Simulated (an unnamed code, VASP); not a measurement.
# Nb: VASP beside the unnamed code

```
CELL_PARAMETERS angstrom
-1.71641 1.71641 1.71641
1.71641 -1.71641 1.71641
1.71641 1.71641 -1.71641
ATOMIC_POSITIONS crystal
Nb 0.00000 0.00000 0.00000
```

Alike in both runs: task single point; functional PBEsol; k mesh 8 × 8 × 8; occupations gaussian, width 0.1 eV; no spin polarisation.

|  | VASP | unnamed code |
| --- | --- | --- |
| version | VASP 6.6.1 | unnamed code |
| potentials or method | VASP PAW PBE potentials, release 64 (Nb_sv) | scalar-relativistic, plane waves, PAW |
| plane-wave cutoff (eV) | 500 | 420 |
| valence electrons in the cell | 13 | 13 |

VASP gave:

```
gap on the k mesh at the Fermi level (eV) : none
pressure (GPa)                            : -20.5
```

Task: Which values does the unnamed code return?

Result: gap on the k mesh at the Fermi level (eV): none; pressure (GPa): -20.3.

VASP's potentials were made for PBE, not for PBEsol. A gap of «none» marks a metal or a gap that the smearing closes. With one functional, cell and mesh, what is left measures potentials, basis and numerics.

Run times:

|  | VASP | unnamed code |
| --- | --- | --- |
| wall time | not given | 1.6 s |
| run on | 1 core | 1 thread |
| processor | Intel Xeon 8259CL | not recorded |
| launch command | `mpirun -np 1 vasp_std > vasp.out` | `dft run input.yaml --threads 1 --pin off --max-ram 1331MiB --backend cpu --events-out ev --progress --plain --runs-dir out` |

Each time is that of a single run on a host shared with other jobs, which can slow it. A run may also have computed things that aren't shown. The unnamed code was a development build. These times show the scale of the cost.
